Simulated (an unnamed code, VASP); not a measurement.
## Zn in VASP and in the unnamed code

```
Zn
1.0
    -0.04587    1.96434    2.10184
     1.96434   -0.04587    2.10184
     1.91847    1.91847    0.00000
Zn
1
Direct
  0.00000 0.00000 0.00000
```

Change from the starting cell: engineering shear strain xy -0.0467, normal strain along z +0.0700.

Alike in both runs: task single point; functional PBE; k mesh 20 × 20 × 20; occupations gaussian, width 0.15 eV; no spin polarisation.

|  | VASP | unnamed code |
| --- | --- | --- |
| version | VASP 6.6.1 | unnamed code |
| potentials or method | VASP PAW PBE potentials, release 64 (Zn) | scalar-relativistic, plane waves, PAW |
| plane-wave cutoff (eV) | 520 | 520 |
| valence electrons in the cell | 12 | 12 |

|  | VASP | unnamed code | unnamed code less VASP |
| --- | --- | --- | --- |
| gap on the k mesh at the Fermi level (eV) | none | none | - |
| pressure (GPa) | -3.4 | -3.6 | -0.22 |
| traceless stress, the component that is largest in VASP (GPa) | -2.63 | -2.62 | +0.017 |

A gap of «none» marks a metal or a gap that the smearing closes. The functional is the same, so the differences come from potentials, cutoffs and numerics.

Run times:

- unnamed code: 11 s of wall time on 1 thread of an Arm Neoverse V2, started by `dft run input.yaml --threads 1 --pin off --max-ram 2048MiB --backend cpu --events-out ev --progress --plain --runs-dir out`.

Each time is that of a single run on a shared host, so it is rough. A time includes anything else that the run computed. The unnamed code was a development build.
